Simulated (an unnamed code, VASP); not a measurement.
**AlP in VASP and in the unnamed code**

```
Al P
1.0
     0.00000    2.71685    2.71685
     2.71685    0.00000    2.71685
     2.71685    2.71685    0.00000
Al P
1 1
Direct
  0.00000 0.00000 0.00000
  0.25000 0.25000 0.25000
```

Alike in both runs: functional LDA; k mesh 8 × 8 × 8; occupations gaussian, width 0.02 eV; no spin polarisation.

The unnamed code relaxed the structure, and its values are those at the end. VASP's run is a single point on that final structure, the one shown.

|  | VASP | unnamed code |
| --- | --- | --- |
| version | VASP 6.6.1 | unnamed code |
| potentials or method | VASP PAW LDA potentials, release 64 (Al, P), cutoff 500 eV | scalar-relativistic, plane waves, PAW |
| valence electrons in the cell | 8 | 8 |

The unnamed code gave:

```
gap on the k mesh at the Fermi level (eV) : 1.42
least direct gap on the mesh (eV)         : 3.23
pressure (GPa)                            : 0.0
```

Estimate VASP's values.

gap on the k mesh at the Fermi level (eV): 1.41; least direct gap on the mesh (eV): 3.24; pressure (GPa): 0.1.

LDA's correlation is that of Perdew and Zunger in VASP and of Perdew and Wang (1992) in the unnamed code.

Run times:

- unnamed code: 1.9 s of wall time on 2 threads of an AMD EPYC 7R13 (Zen 3), started by `dft run input.yaml --threads 2 --pin off --max-ram 32768MiB --backend cpu --events-out ev --progress --plain --runs-dir out`.

Each time is that of a single run on a shared host, so it is rough. The unnamed code's time covers its whole relaxation, of 4 steps. The unnamed code was a development build. These times show the scale of the cost.
